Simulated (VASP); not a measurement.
# TaSi3 (Fm-3m) in VASP: notebook, part 2 of 2

VASP 6.6.1. Earlier steps stand in the parts before.

**4. Single point, PBE**

This run uses another cell than the first one, of 17.52 Å³/atom, 1.129 times its volume.

The input, INCAR:

```
  PREC = Accurate
  ENCUT = 500
  EDIFF = 1E-6
  ISMEAR = 0
  SIGMA = 0.1
  LREAL = False
  LASPH = True
  NELM = 120
  ALGO = Normal
  ISIF = 2
  LWAVE = False
  LCHARG = False
  GGA = PE
  NBANDS = 20
  GGA_COMPAT = False
```

The input, KPOINTS:

```
regular mesh
0
Gamma
  6 6 6
```

The input, POSCAR:

```
TaSi3
1.0
    0.0000000000      3.2724198790      3.2724198790
    3.2724198790      0.0000000000      3.2724198790
    3.2724198790      3.2724198790      0.0000000000
Ta Si
1 3
Direct
    0.0000000000      0.0000000000      0.0000000000
    0.5000000000      0.5000000000      0.5000000000
    0.2500000000      0.2500000000      0.2500000000
    0.7500000000      0.7500000000      0.7500000000
```

Potentials or basis: VASP PAW PBE potentials, release 64 (Ta_pv, Si).

Command:

```bash
$ cat potpaw_PBE.64/Ta_pv/POTCAR potpaw_PBE.64/Si/POTCAR > POTCAR
$ mpirun -np 1 vasp_std > vasp.out
```

OUTCAR:

```text
PREC = Accurate
   ENCUT = 500
   EDIFF = 1E-6
   ISMEAR = 0
   LREAL = False
   LASPH = True
   NELM = 120
   ISIF = 2
   GGA = PE

 ion  position               nearest neighbor table
   1  0.000  0.000  0.000-   4 2.83   4 2.83   4 2.83   3 2.83   3 2.83   3 2.83   4 2.83   3 2.83
                             2 3.27   2 3.27   2 3.27   2 3.27   2 3.27   2 3.27
   2  0.500  0.500  0.500-   3 2.83   3 2.83   3 2.83   4 2.83   4 2.83   4 2.83   4 2.83   3 2.83
                             1 3.27   1 3.27   1 3.27   1 3.27   1 3.27   1 3.27
   3  0.250  0.250  0.250-   1 2.83   1 2.83   1 2.83   2 2.83   2 2.83   2 2.83   2 2.83   1 2.83

   4  0.750  0.750  0.750-   2 2.83   2 2.83   2 2.83   1 2.83   1 2.83   1 2.83   2 2.83   1 2.83

  LATTYP: Found a face centered cubic cell.
 ALAT       =     6.5448397580

  Lattice vectors:

 A1 = (   0.0000000000,   3.2724198790,   3.2724198790)
 A2 = (   3.2724198790,   0.0000000000,   3.2724198790)
 A3 = (   3.2724198790,   3.2724198790,   0.0000000000)

Analysis of symmetry for initial positions (statically):
=====================================================================
 Subroutine PRICEL returns:
 Original cell was already a primitive cell.

 Routine SETGRP: Setting up the symmetry group for a
 face centered cubic supercell.

 Subroutine GETGRP returns: Found 48 space group operations
 (whereof 48 operations were pure point group operations)
 out of a pool of 48 trial point group operations.

The static configuration has the point symmetry O_h .

Analysis of symmetry for dynamics (positions and initial velocities):
=====================================================================
 Subroutine PRICEL returns:
 Original cell was already a primitive cell.

 Routine SETGRP: Setting up the symmetry group for a
 face centered cubic supercell.

 Subroutine GETGRP returns: Found 48 space group operations
[... 115 lines left out ...]
   IALGO  =     38    algorithm
   IMIX   =      4    mixing-type and parameters
     AMIX     =   0.40;   BMIX     =  1.00
     AMIX_MAG =   1.60;   BMIX_MAG =  1.00
  volume/ion in A,a.u.               =      17.52       118.24
  Fermi-wavevector in a.u.,A,eV,Ry     =   1.129202  2.133883 17.348759  1.275098
  Thomas-Fermi vector in A             =   2.265895
   LORBIT       =      0    0 simple, 1 ext, 2 COOP (PROOUT), +10 PAW based schemes
   GGA     = PE    functional components
   LHFCALC =     F    Hartree Fock is set to
   AEXX    =    0.0000 exact exchange contribution
   IVDW    =     0    specifies the selected vdW correction
   LEPSILON=     F    determine dielectric tensor
   LRPA    =     F    only Hartree local field effects (RPA)
 non-spin polarized calculation
 Gauss-broadening in eV      SIGMA  =   0.10
  energy-cutoff  :      500.00
  volume of cell :       70.09
 maximum number of plane-waves:      1807
 NGX is ok and might be reduce to    36
   NGX = 17   NGY = 17   NGZ = 17

 number of electron      23.0000002 magnetization

 Free energy of the ion-electron system (eV)
  ---------------------------------------------------
  ext. energy  EPLUGINS =         0.00000000
  ---------------------------------------------------
  free energy    TOTEN  =       -25.91667945 eV

  energy without entropy =      -25.89333505  energy(sigma->0) =      -25.90500725

 E-fermi :   7.3051     XC(G=0): -11.0323

 val. band max:        7.2945158393   @ k =   0.3333   0.3333   0.0000
 cond. band min:       7.3112188586   @ k =  -0.3333   0.1667   0.0000
 fundamental gap:      0.0167030192
 Fermi energy:         7.3050653075

 k-point     1 :       0.0000    0.0000    0.0000
  band No.  band energies     occupation
      1     -27.3100      2.00000
      2     -27.3100      2.00000
      3     -27.3100      2.00000
      4      -4.7193      2.00000
      5       3.2059      2.00000
      6       3.5997      2.00000
[... 357 lines left out ...]
     19      12.8234      0.00000
     20      13.3335      0.00000

------------------------ aborting loop because EDIFF is reached ----------------------------------------

  FORCE on cell =-STRESS in cart. coord.  units (eV):
  Direction    XX          YY          ZZ          XY          YZ          ZX
  --------------------------------------------------------------------------------------
  -------------------------------------------------------------------------------------
  Total       -5.3413182     -5.3413182     -5.3413182      0.0000000     -0.0000000      0.0000000
  in kB     -122.1017734   -122.1017734   -122.1017734      0.0000000     -0.0000000      0.0000000
  external PRESSURE =    -122.1017734 kB  Pullay stress =       0.0000000 kB

 VOLUME and BASIS-vectors are now :
 -----------------------------------------------------------------------------
  energy-cutoff  :      500.00
  volume of cell :       70.09
      direct lattice vectors                 reciprocal lattice vectors
     0.000000000  3.272419879  3.272419879    -0.152792129  0.152792129  0.152792129
     3.272419879  0.000000000  3.272419879     0.152792129 -0.152792129  0.152792129
     3.272419879  3.272419879  0.000000000     0.152792129  0.152792129 -0.152792129

 POSITION                                       TOTAL-FORCE (eV/Angst)
 -----------------------------------------------------------------------------------
      0.00000      0.00000      0.00000         0.000000      0.000000      0.000000
      3.27242      3.27242      3.27242         0.000000      0.000000      0.000000
      1.63621      1.63621      1.63621         0.000000      0.000000      0.000000
      4.90863      4.90863      4.90863        -0.000000     -0.000000     -0.000000
 -----------------------------------------------------------------------------------
    total drift:                               -0.000000      0.000000      0.000000

  FREE ENERGIE OF THE ION-ELECTRON SYSTEM (eV)
  ---------------------------------------------------
  free  energy   TOTEN  =       -25.9166794485 eV

  energy  without entropy=      -25.8933350535  energy(sigma->0) =      -25.90500725
```

Wall time 49 s (1 thread of Intel Xeon 8259CL, shared host); peak memory 0.2 GiB.

Results:

| Item | Value |
| --- | --- |
| Free energy | -25.9167 eV |
| Pressure | -12.2 GPa |

Caveat: spin-orbit coupling is left out, which moves the levels of the heavy elements.

**5. Relaxation of cell and atoms, PBE**

This run uses another cell than the first one, of 17.52 Å³/atom, 1.129 times its volume.

The input, INCAR:

```
ALGO = Normal
EDIFF = 1E-7
EDIFFG = -0.04
ENCUT = 500
GGA = PE
GGA_COMPAT = F
IBRION = 2
ISIF = 3
ISMEAR = 0
LASPH = T
LCHARG = F
LREAL = F
LWAVE = F
NELM = 120
NELMIN = 4
NSW = 90
PREC = Accurate
SIGMA = 0.1
```

The input, KPOINTS:

```
k-points
0
Gamma
  4 4 4
```

POSCAR is that of step 4.

Potentials or basis: VASP PAW PBE potentials, release 64 (Ta_pv, Si).

Command:

```bash
$ cat potpaw_PBE.64/Ta_pv/POTCAR potpaw_PBE.64/Si/POTCAR > POTCAR
$ mpirun -np 1 vasp_std > vasp.out
```

OUTCAR:

```text
EDIFF = 1E-7
   EDIFFG = -0.04
   ENCUT = 500
   GGA = PE
   IBRION = 2
   ISIF = 3
   ISMEAR = 0
   LASPH = T
   LREAL = F
   NELM = 120
   NELMIN = 4
   NSW = 90
   PREC = Accurate

 ion  position               nearest neighbor table
   1  0.000  0.000  0.000-   4 2.83   4 2.83   4 2.83   3 2.83   3 2.83   3 2.83   4 2.83   3 2.83
                             2 3.27   2 3.27   2 3.27   2 3.27   2 3.27   2 3.27
   2  0.500  0.500  0.500-   3 2.83   3 2.83   3 2.83   4 2.83   4 2.83   4 2.83   4 2.83   3 2.83
                             1 3.27   1 3.27   1 3.27   1 3.27   1 3.27   1 3.27
   3  0.250  0.250  0.250-   1 2.83   1 2.83   1 2.83   2 2.83   2 2.83   2 2.83   2 2.83   1 2.83

   4  0.750  0.750  0.750-   2 2.83   2 2.83   2 2.83   1 2.83   1 2.83   1 2.83   2 2.83   1 2.83

  LATTYP: Found a face centered cubic cell.
 ALAT       =     6.5448397580

  Lattice vectors:

 A1 = (   0.0000000000,   3.2724198790,   3.2724198790)
 A2 = (   3.2724198790,   0.0000000000,   3.2724198790)
 A3 = (   3.2724198790,   3.2724198790,   0.0000000000)

Analysis of symmetry for initial positions (statically):
=====================================================================
 Subroutine PRICEL returns:
 Original cell was already a primitive cell.

 Routine SETGRP: Setting up the symmetry group for a
 face centered cubic supercell.

 Subroutine GETGRP returns: Found 48 space group operations
 (whereof 48 operations were pure point group operations)
 out of a pool of 48 trial point group operations.

The static configuration has the point symmetry O_h .

Analysis of symmetry for dynamics (positions and initial velocities):
=====================================================================
 Subroutine PRICEL returns:
 Original cell was already a primitive cell.

 Routine SETGRP: Setting up the symmetry group for a
 face centered cubic supercell.

 Subroutine GETGRP returns: Found 48 space group operations
 (whereof 48 operations were pure point group operations)
 out of a pool of 48 trial point group operations.

The dynamic configuration has the point symmetry O_h .

 Subroutine INISYM returns: Found 48 space group operations
[... 101 lines left out ...]
   IALGO  =     38    algorithm
   IMIX   =      4    mixing-type and parameters
     AMIX     =   0.40;   BMIX     =  1.00
     AMIX_MAG =   1.60;   BMIX_MAG =  1.00
  volume/ion in A,a.u.               =      17.52       118.24
  Fermi-wavevector in a.u.,A,eV,Ry     =   1.129202  2.133883 17.348759  1.275098
  Thomas-Fermi vector in A             =   2.265895
   LORBIT       =      0    0 simple, 1 ext, 2 COOP (PROOUT), +10 PAW based schemes
   GGA     = PE    functional components
   LHFCALC =     F    Hartree Fock is set to
   AEXX    =    0.0000 exact exchange contribution
   IVDW    =     0    specifies the selected vdW correction
   LEPSILON=     F    determine dielectric tensor
   LRPA    =     F    only Hartree local field effects (RPA)
 conjugate gradient relaxation of ions
 non-spin polarized calculation
 Gauss-broadening in eV      SIGMA  =   0.10
  energy-cutoff  :      500.00
  volume of cell :       70.09
 maximum number of plane-waves:      1812
 NGX is ok and might be reduce to    36
   NGX = 17   NGY = 17   NGZ = 17

--------------------------------------- Ionic step        1  -------------------------------------------

 number of electron      23.0000002 magnetization

 Free energy of the ion-electron system (eV)
  ---------------------------------------------------
  ext. energy  EPLUGINS =         0.00000000
  ---------------------------------------------------
  free energy    TOTEN  =       -25.79285802 eV

  energy without entropy =      -25.75318415  energy(sigma->0) =      -25.77302108

------------------------ aborting loop because EDIFF is reached ----------------------------------------

  FORCE on cell =-STRESS in cart. coord.  units (eV):
  Direction    XX          YY          ZZ          XY          YZ          ZX
  --------------------------------------------------------------------------------------
  -------------------------------------------------------------------------------------
  Total       -4.7241479     -4.7241479     -4.7241479     -0.0000000      0.0000000     -0.0000000
  in kB     -107.9933481   -107.9933481   -107.9933481     -0.0000000      0.0000000     -0.0000000
  external PRESSURE =    -107.9933481 kB  Pullay stress =       0.0000000 kB
[... 63 lines left out ...]
--------------------------------------- Ionic step        3  -------------------------------------------

 number of electron      23.0000002 magnetization

 Free energy of the ion-electron system (eV)
  ---------------------------------------------------
  ext. energy  EPLUGINS =         0.00000000
  ---------------------------------------------------
  free energy    TOTEN  =       -26.08836890 eV

  energy without entropy =      -26.04304006  energy(sigma->0) =      -26.06570448

 E-fermi :   8.7222     XC(G=0): -11.5625

 val. band max:        8.6994918642   @ k =   0.2500   0.0000   0.0000
 cond. band min:       8.7281937582   @ k =   0.5000   0.2500   0.0000
 fundamental gap:      0.0287018940
 Fermi energy:         8.7222164426

 k-point     1 :       0.0000    0.0000    0.0000
  band No.  band energies     occupation
      1     -25.6640      2.00000
      2     -25.6640      2.00000
      3     -25.6640      2.00000
      4      -4.3063      2.00000
      5       4.3809      2.00000
      6       4.3809      2.00000
      7       4.3809      2.00000
      8       4.8950      2.00000
      9       6.8924      2.00000
     10       6.8924      2.00000
     11       6.8924      2.00000
     12       7.1581      2.00000
     13       7.6455      2.00000
     14       7.6455      2.00000
[... 156 lines left out ...]
  FREE ENERGIE OF THE ION-ELECTRON SYSTEM (eV)
  ---------------------------------------------------
  free  energy   TOTEN  =       -26.0883689046 eV

  energy  without entropy=      -26.0430400556  energy(sigma->0) =      -26.06570448

 reached required accuracy - stopping structural energy minimisation
```

CONTCAR:

```text
TaSi3
   1.00000000000000
    -0.0000000000000000    3.1406799636189935    3.1406799636189935
     3.1406799636189935    0.0000000000000000    3.1406799636189935
     3.1406799636189935    3.1406799636189935   -0.0000000000000000
  Ta              Si
     1     3
Direct
     0.0000000000000000    0.0000000000000000    0.0000000000000000
     0.5000000000000000    0.5000000000000000    0.5000000000000000
     0.2500000000000000    0.2500000000000000    0.2500000000000000
     0.7500000000000000    0.7500000000000000    0.7500000000000000

  0.00000000E+00  0.00000000E+00  0.00000000E+00
  0.00000000E+00  0.00000000E+00  0.00000000E+00
  0.00000000E+00  0.00000000E+00  0.00000000E+00
  0.00000000E+00  0.00000000E+00  0.00000000E+00
```

It took 81 s on 1 thread of Intel Xeon 8259CL, shared host; peak memory 0.21 GiB.

What came out:

```yaml
Free_energy: -26.0884 eV
Relaxed_volume: 15.49 Å³/atom
Relaxed_cell: a = 4.442 Å, b = 4.442 Å, c = 4.442 Å, α = 60.00°, β = 60.00°, γ = 60.00°
Space_group_after_relaxing_to_0.05_Å: Fm-3m (No. 225)
Energy_gained_by_relaxing: 73.9 meV/atom
Ionic_steps: 3
Pressure_after_relaxing: -0.1 GPa
```

Step by step:
```csv
step,energy change (eV),largest force (eV/Å),pressure (GPa),volume (Å³)
1,0.0000,0.0000,-10.80,70.09
2,-0.2395,0.0000,6.16,58.78
3,-0.2955,0.0000,-0.12,61.96
```

Final structure:
```
Ta Si
1.0
     0.00000    3.14068    3.14068
     3.14068    0.00000    3.14068
     3.14068    3.14068    0.00000
Ta Si
1 3
Direct
  0.00000 0.00000 0.00000
  0.50000 0.50000 0.50000
  0.25000 0.25000 0.25000
  0.75000 0.75000 0.75000
```

Caveat: the k points lie up to 0.43 Å⁻¹ apart in the final cell; spin-orbit coupling is left out, which moves the levels of the heavy elements.

**6. Overview**

```csv
task,cell,k mesh,gap on the mesh (eV),pressure (GPa)
single point,"a = 4.445 Å, angles 60.0°, 4 atoms",4 × 4 × 4,none,-0.4
single point,"a = 4.424 Å, angles 60.0°, 4 atoms",6 × 6 × 6,none,0.0
single point,"a = 4.628 Å, angles 60.0°, 4 atoms",6 × 6 × 6,none,-12.2
relaxation of cell and atoms,"relaxed from a = 4.628 Å, angles 60.0°, 4 atoms",4 × 4 × 4,none,-0.1
```

Alike in all rows: level PBE; potentials or basis VASP PAW PBE potentials, release 64 (Ta_pv, Si); no spin polarisation; cutoff (eV) 500; smearing gaussian 0.1 eV.

Caveats: some runs use coarse meshes; spin-orbit coupling is left out, which moves the levels of the heavy elements.

Total energies depend on the potentials used, so only differences within one code and one set of settings carry meaning.
